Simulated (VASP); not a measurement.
Here is a VASP 6.6.1 calculation.

INCAR

```
SYSTEM = ZrSi15C15
  PREC = Accurate
  ENCUT = 520
  EDIFF = 1E-6
  ISMEAR = -1
  SIGMA = 0.01
  LREAL = Auto
  LASPH = .TRUE.
  NELM = 120
  ALGO = Normal
  ISIF = 2
  LWAVE = .FALSE.
  LCHARG = .TRUE.
  GGA = PE
  LELF = .TRUE.
  LVHAR = .TRUE.
  NBANDS = 87
  GGA_COMPAT = .FALSE.
```

Contents of KPOINTS:

```
regular mesh
0
G
  1 1 1
  0 0 0
```

The input POSCAR:

```
ZrSi15C15
1.0
    6.1879230300      0.0000000560      0.0000000000
   -3.0939615635      5.3588985120      0.0000000000
    0.0000000000      0.0000000000     10.1287833600
Si Zr C
15 1 15
Direct
    0.3345004819      0.1691253454      0.9394025556
    0.0030055143      0.0053690191      0.6898096098
    0.0001958178     -0.0002192732      0.1872201128
    0.3347816052      0.6689326173      0.9386183766
    0.2034630688      0.7896166095      0.4264016056
   -0.0021585388      0.5062996618      0.6937644489
    0.0010023797      0.4982467341      0.1859343242
    0.8352517451      0.1691277412      0.9394046202
    0.6681951147      0.3357428427      0.4378423840
    0.5042322157      0.0078275959      0.6908480610
    0.5014831609      0.0023549846      0.1869214321
    0.8355630923      0.6704981819      0.9397674767
    0.5867869435      0.7896117494      0.4263936057
    0.5090944573      0.5062999212      0.6937642623
    0.4978657934      0.4982359367      0.1859299820
    0.1573779934      0.3140993291      0.4526848668
    0.3378964897      0.1726109353      0.7512797361
    0.1649202172      0.3292173718      0.2342821166
    0.0004418812      0.0002636801     -0.0006687310
    0.3360013854      0.6713681533      0.7467773896
    0.1678860095      0.8333996723      0.2468770396
   -0.0211284396      0.5088632393      0.5083293282
    0.0016836600      0.5038099445     -0.0021323682
    0.8353516866      0.1726137150      0.7512804842
    0.6682829572      0.3359305743      0.2486087541
    0.5081102454      0.0155799106      0.5029816759
    0.5007428141      0.0008650860     -0.0012657783
    0.8379253144      0.6752160496      0.7534168659
    0.6661136810      0.8333865654      0.2468670739
    0.5306494164      0.5088729844      0.5083289369
    0.5027539440      0.5038058832     -0.0021346605
```

Potentials or basis: VASP PAW PBE potentials, release 64 (Si, Zr_sv, C).

The run is started by

```bash
$ cat potpaw_PBE.64/Si/POTCAR potpaw_PBE.64/Zr_sv/POTCAR potpaw_PBE.64/C/POTCAR > POTCAR
$ mpirun -np 1 vasp_gam > vasp.out
```

(1) Predict the band gap on the k mesh.

(2) Predict the largest force.

(3) What does it give for the pressure?

Results:

(1) 1.26 eV.

(2) 0.025 eV/Å.

(3) 8.6 GPa.

Caveat: the k points lie up to 1.17 Å⁻¹ apart.

Time and hardware: the PBE single point behind this (31 atoms in its input) took 2.7 min of wall time on one MPI rank of Intel Xeon 8259CL. The host was shared with other jobs, which can slow a run.
